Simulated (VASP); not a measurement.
# C (P-1) in VASP: single point with LDA

Aim: the single point of C with LDA.

Everything below comes from runs of VASP 6.6.1. Logs are shortened: lines on timing, memory, paths and dates and some standing lists are left out, and cuts for length are marked.

## (1) The cell of the first run

The typed cell holds 2 atoms: a = 3.598 Å, b = 3.596 Å, c = 3.597 Å, α = 39.75°, β = 39.74°, γ = 39.74°.

## (2) Single point, LDA

INCAR

```
ALGO = Normal
EDIFF = 1E-6
ENCUT = 520
ISIF = 2
ISMEAR = 0
LASPH = True
LCHARG = False
LREAL = False
LWAVE = False
NBANDS = 11
NELM = 60
PREC = Accurate
SIGMA = 0.05
```

KPOINTS

```
k-points
0
Gamma
  12 12 12
```

POSCAR

```
C
1.0
    1.2238652365      0.7058619309      3.3087412866
   -1.2211689779      0.7058591507      3.3077448408
    0.0013457215     -1.4116110058      3.3082195630
C
2
Direct
    0.3334271720      0.3334261888     -0.1665723776
    0.6665728280      0.6665738112      1.1665723776
```

Potentials or basis: VASP PAW LDA potentials, release 64 (C).

Started as:

```console
cat potpaw_LDA.64/C/POTCAR > POTCAR
mpirun -np 1 vasp_std > vasp.out
```

OUTCAR:

```text
EDIFF = 1E-6
   ENCUT = 520
   ISIF = 2
   ISMEAR = 0
   LASPH = True
   LREAL = False
   NELM = 60
   PREC = Accurate

 ion  position               nearest neighbor table
   1  0.333  0.333  0.833-   2 1.41   2 1.41   2 1.41
   2  0.667  0.667  0.167-   1 1.41   1 1.41   1 1.41

  LATTYP: Found a triclinic cell.
 ALAT       =     2.4450403431
 B/A-ratio  =     1.0000019734
 C/A-ratio  =     1.4707011437
 COS(alpha) =     0.0003935844
 COS(beta)  =     0.3396157739
 COS(gamma) =     0.5000034102

  Lattice vectors:

 A1 = (   1.2225146994,  -2.1174701565,   0.0004747222)
 A2 = (  -1.2225195150,  -2.1174729367,  -0.0005217236)
 A3 = (   1.2211689779,  -0.7058591507,  -3.3077448408)

Analysis of symmetry for initial positions (statically):
=====================================================================
 Subroutine PRICEL returns:
 Original cell was already a primitive cell.

 Routine SETGRP: Setting up the symmetry group for a
 triclinic supercell.

 Subroutine GETGRP returns: Found  2 space group operations
 (whereof  2 operations were pure point group operations)
 out of a pool of  2 trial point group operations.

The static configuration has the point symmetry S_2 .

Analysis of symmetry for dynamics (positions and initial velocities):
=====================================================================
 Subroutine PRICEL returns:
 Original cell was already a primitive cell.

 Routine SETGRP: Setting up the symmetry group for a
 triclinic supercell.

 Subroutine GETGRP returns: Found  2 space group operations
 (whereof  2 operations were pure point group operations)
 out of a pool of  2 trial point group operations.

The dynamic configuration has the point symmetry S_2 .

 Subroutine INISYM returns: Found  2 space group operations
 (whereof  2 operations are pure point group operations),
 and found     1 'primitive' translations

----------------------------------------------------------------------------------------

                                     Primitive cell

  volume of cell :      17.1277

  direct lattice vectors                    reciprocal lattice vectors
     1.223865237  0.705861931  3.308741287     0.408950969  0.236129100  0.100589485
    -1.221168978  0.705859151  3.307744841    -0.409033630  0.236130027  0.100922621
     0.001345721 -1.411611006  3.308219563    -0.000040528 -0.472262482  0.100763910

  length of vectors
     3.597757091  3.595923629  3.596799149     0.482820973  0.482960946  0.482892554

  position of ions in fractional coordinates (direct lattice)
     0.333427172  0.333426189  0.833427622
     0.666572828  0.666573811  0.166572378

  ion indices of the primitive-cell ions
   primitive index   ion index
                 1           1
                 2           2

----------------------------------------------------------------------------------------

 KPOINTS: k-points

Automatic generation of k-mesh.
 Grid dimensions read from file:
 generate k-points for:   12   12   12

 Generating k-lattice:

  Cartesian coordinates                     Fractional coordinates (reciprocal lattice)
     0.034079247  0.019677425  0.008382457     0.083333333  0.000000000  0.000000000
    -0.034086136  0.019677502  0.008410218    -0.000000000  0.083333333  0.000000000
    -0.000003377 -0.039355207  0.008396992     0.000000000  0.000000000  0.083333333

  Length of vectors
     0.040235081  0.040246746  0.040241046

  Shift w.r.t. Gamma in fractional coordinates (k-lattice)
     0.000000000  0.000000000  0.000000000

 Subroutine IBZKPT returns following result:
 ===========================================

 Found    868 irreducible k-points:

 Following reciprocal coordinates:
            Coordinates               Weight
  0.000000  0.000000  0.000000      1.000000
  0.083333 -0.000000 -0.000000      2.000000
  0.166667 -0.000000 -0.000000      2.000000
  0.250000 -0.000000 -0.000000      2.000000
  0.333333 -0.000000 -0.000000      2.000000
  0.416667 -0.000000  0.000000      2.000000
[... 16 lines left out ...]
  0.250000  0.166667 -0.000000      2.000000
  0.333333  0.166667 -0.000000      2.000000
 [... further k-points ...]
   k-points           NKPTS =    868   k-points in BZ     NKDIM =    868   number of bands    NBANDS=     11
   number of dos      NEDOS =    301   number of ions     NIONS =      2
   total plane-waves  NPLWV =  21952
   dimension x,y,z NGX =    28 NGY =   28 NGZ =   28
   dimension x,y,z NGXF=    56 NGYF=   56 NGZF=   56
   ions per type =               2
   NGX,Y,Z   is equivalent  to a cutoff of  12.94, 12.94, 12.94 a.u.
   NGXF,Y,Z  is equivalent  to a cutoff of  25.88, 25.89, 25.88 a.u.
 SYSTEM =  unknown system
   PREC   = accura    normal or accurate (medium, high low for compatibility)
   ISTART =      0    job   : 0-new  1-cont  2-samecut
   ICHARG =      2    charge: 1-file 2-atom 10-const
   ISPIN  =      1    spin polarized calculation?
   LNONCOLLINEAR =      F non collinear calculations
   LSORBIT =      F    spin-orbit coupling
   LASPH  =      T    aspherical Exc in radial PAW
   ENCUT  =  520.0 eV  38.22 Ry    6.18 a.u.   6.69  6.69  6.69*2*pi/ulx,y,z
   NELM   =     60;   NELMIN=  2; NELMDL= -5     # of ELM steps
   EDIFF  = 0.1E-05   stopping-criterion for ELM
   LREAL  =      F    real-space projection
   EDIFFG = 0.1E-04   stopping-criterion for IOM
   NSW    =      0    number of steps for IOM
   IBRION =     -1    ionic relax: 0-MD 1-quasi-New 2-CG
   NFREE  =      0    steps in history (QN), initial steepest desc. (CG)
   ISIF   =      2    stress and relaxation
   ISYM   =      2    0-nonsym 1-usesym 2-fastsym
   POTIM  = 0.5000    time-step for ionic-motion
   TEBEG  =    0.0;   TEEND  =   0.0 temperature during run
   PSTRESS=    0.0 pullay stress
   NELECT =       8.0000    total number of electrons
   NUPDOWN=      -1.0000    fix difference up-down
   EMIN   =  10.00;   EMAX   =-10.00  energy-range for DOS
   EFERMI =   0.00;   METHOD = LEGACY
   ISMEAR =     0;   SIGMA  =   0.05  broadening in eV -4-tet -1-fermi 0-gaus
   EFERMI_NEDOS =   21; number of points for ismear=-14 and -15
   IALGO  =     38    algorithm
   IMIX   =      4    mixing-type and parameters
     AMIX     =   0.40;   BMIX     =  1.00
     AMIX_MAG =   1.60;   BMIX_MAG =  1.00
  volume/ion in A,a.u.               =       8.56        57.79
  Fermi-wavevector in a.u.,A,eV,Ry     =   1.270199  2.400329 21.951726  1.613406
  Thomas-Fermi vector in A             =   2.403200
   LORBIT       =      0    0 simple, 1 ext, 2 COOP (PROOUT), +10 PAW based schemes
   GGA     = CA    functional components
   LHFCALC =     F    Hartree Fock is set to
   AEXX    =    0.0000 exact exchange contribution
   IVDW    =     0    specifies the selected vdW correction
   LEPSILON=     F    determine dielectric tensor
   LRPA    =     F    only Hartree local field effects (RPA)
 non-spin polarized calculation
 Gauss-broadening in eV      SIGMA  =   0.05
  energy-cutoff  :      520.00
  volume of cell :       17.13
 maximum number of plane-waves:       474
   NGX = 13   NGY = 13   NGZ = 13

 number of electron       8.0000000 magnetization

 Free energy of the ion-electron system (eV)
  ---------------------------------------------------
  ext. energy  EPLUGINS =         0.00000000
  ---------------------------------------------------
  free energy    TOTEN  =       -20.22326690 eV

  energy without entropy =      -20.22326690  energy(sigma->0) =      -20.22326690

 E-fermi :   4.7623     XC(G=0): -10.8949

 val. band max:        4.4643955840   @ k =  -0.3333   0.0000   0.3333
 cond. band min:       5.1846802621   @ k =   0.0000  -0.3333   0.3333
 fundamental gap:      0.7202846781
 Fermi energy:         4.7623429052

 k-point     1 :       0.0000    0.0000    0.0000
  band No.  band energies     occupation
      1     -14.8144      2.00000
      2      -1.7920      2.00000
      3       1.8531      2.00000
      4       1.8532      2.00000
      5       8.7461      0.00000
      6      13.3244      0.00000
      7      13.3250      0.00000
      8      16.3769      0.00000
      9      18.3548      0.00000
     10      27.5760      0.00000
     11      30.6293      0.00000

 k-point     2 :       0.0833   -0.0000   -0.0000
  band No.  band energies     occupation
      1     -14.6448      2.00000
      2      -1.6211      2.00000
      3       1.2129      2.00000
      4       1.5090      2.00000
      5       8.9879      0.00000
      6      13.4139      0.00000
      7      14.0311      0.00000
      8      15.7902      0.00000
      9      18.6183      0.00000
     10      28.0912      0.00000
     11      29.2208      0.00000

 k-point     3 :       0.1667   -0.0000   -0.0000
  band No.  band energies     occupation
      1     -14.1376      2.00000
      2      -1.1113      2.00000
      3      -0.4116      2.00000
      4       0.7039      2.00000
      5       9.7104      0.00000
      6      13.4453      0.00000
      7      14.2576      0.00000
      8      15.9020      0.00000
      9      19.4341      0.00000
     10      26.4535      0.00000
     11      28.8403      0.00000
[... 267 lines left out ...]
 k-point    23 :       0.2500    0.1667   -0.0000
  band No.  band energies     occupation
      1     -13.5945      2.00000
      2      -1.4758      2.00000
      3      -0.9165      2.00000
      4      -0.2194      2.00000
      5      11.0658      0.00000
      6      12.8326      0.00000
      7      13.9073      0.00000
      8      16.6494      0.00000
      9      20.6976      0.00000
     10      24.0193      0.00000
     11      29.4602      0.00000

 k-point    24 :       0.3333    0.1667   -0.0000
  band No.  band energies     occupation
      1     -12.7544      2.00000
      2      -2.8055      2.00000
      3      -1.5975      2.00000
      4      -0.1452      2.00000
      5      11.1826      0.00000
      6      12.3687      0.00000
      7      15.0861      0.00000
      8      16.8954      0.00000
      9      21.5126      0.00000
     10      22.8369      0.00000
     11      28.2360      0.00000

 [... further k-points ...]

------------------------ aborting loop because EDIFF is reached ----------------------------------------

  FORCE on cell =-STRESS in cart. coord.  units (eV):
  Direction    XX          YY          ZZ          XY          YZ          ZX
  --------------------------------------------------------------------------------------
  -------------------------------------------------------------------------------------
  Total        0.1367133      0.1362152     -0.0172228     -0.0003410     -0.0000055     -0.0004464
  in kB       12.7885874     12.7419962     -1.6110767     -0.0319005     -0.0005127     -0.0417542
  external PRESSURE =       7.9731690 kB  Pullay stress =       0.0000000 kB

 VOLUME and BASIS-vectors are now :
 -----------------------------------------------------------------------------
  energy-cutoff  :      520.00
  volume of cell :       17.13
      direct lattice vectors                 reciprocal lattice vectors
     1.223865237  0.705861931  3.308741287     0.408950969  0.236129100  0.100589485
    -1.221168978  0.705859151  3.307744841    -0.409033630  0.236130027  0.100922621
     0.001345721 -1.411611006  3.308219563    -0.000040528 -0.472262482  0.100763910

 POSITION                                       TOTAL-FORCE (eV/Angst)
 -----------------------------------------------------------------------------------
      0.00202     -0.70577      4.96327        -0.000218      0.000209      0.000571
      0.00202      0.70588      4.96143         0.000218     -0.000209     -0.000571
 -----------------------------------------------------------------------------------
    total drift:                                0.000000     -0.000000      0.000000

  FREE ENERGIE OF THE ION-ELECTRON SYSTEM (eV)
  ---------------------------------------------------
  free  energy   TOTEN  =       -20.2232668958 eV

  energy  without entropy=      -20.2232668958  energy(sigma->0) =      -20.22326690
```

It took 86 s on 1 thread of Intel Xeon 6975P-C (Granite Rapids), shared host; peak memory 0.23 GiB.

Results:

```yaml
Free_energy: -20.2233 eV
Pressure: 0.8 GPa
```

Stress tensor (GPa, compression positive):
```
 1.28  0.00  0.00
 0.00  1.27  0.00
 0.00  0.00 -0.16
```
